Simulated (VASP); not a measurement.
Input of a VASP 6.6.1 run:

File INCAR:

```
SYSTEM = SrO
ALGO = Normal ; EDIFF = 1E-8
ENCUT = 600 ; GGA = PS
IBRION = 6 ; ISIF = 3
ISMEAR = 0 ; LASPH = .TRUE.
LCHARG = .FALSE. ; LREAL = .FALSE.
LWAVE = .FALSE. ; NBANDS = 15
NELM = 100 ; NFREE = 2
NSW = 1 ; POTIM = 0.015
PREC = Accurate ; SIGMA = 0.01
```

KPOINTS

```
k-points
0
G
  8 8 8
  0 0 0
```

POSCAR

```
SrO
1.0
    0.0000000000      2.5438864622      2.5438864622
    2.5438864622      0.0000000000      2.5438864622
    2.5438864622      2.5438864622      0.0000000000
Sr O
1 1
Direct
    0.5000000000      0.5000000000      0.5000000000
    0.0000000000      0.0000000000      0.0000000000
```

Potentials or basis: VASP PAW PBE potentials, release 64 (Sr_sv, O).

Launch:

```sh
$ cat potpaw_PBE.64/Sr_sv/POTCAR potpaw_PBE.64/O/POTCAR > POTCAR
$ mpirun -np 1 vasp_std > vasp.out
```

Question: Predict the elastic constants C11, C12, C44.

Answer: 212, 52, 54 GPa.

Question: Estimate the Voigt bulk modulus.

Answer: 105 GPa.

Question: Estimate the highest phonon frequency at Γ, LO-TO splitting left out.

Answer: 222 cm⁻¹.

Phonon frequencies in cm⁻¹ (negative: imaginary):
```csv
q point,frequencies
"(0.000, 0.000, 0.000)",0 0 0 222 222 222
```

Note on the elastic constants: the cell is under a pressure of 2.6 GPa, the mean of the first three numbers on the first "in kB" line of OUTCAR. By the convention of its IBRION = 6 tables, VASP leaves the pressure out of the nine constants of the upper-left block (C11, C12, …, C33). The slopes of stress against strain, which give the moduli and decide stability, include it. So 2.6 GPa was added to those nine, and the others, such as C44, are unchanged. That makes C11 212 GPa in place of 210, and the Voigt bulk modulus 105 GPa in place of 103.

Caveat: the cell is under stress, which shifts elastic constants; the PAW data sets were made with another functional, which shifts forces and pressure a little.

Time and hardware: the PBEsol elastic-constant run behind this (2 atoms in its input) took 18 min of wall time on one MPI rank of Intel Xeon 8259CL. The host was shared with other jobs, which can slow a run.
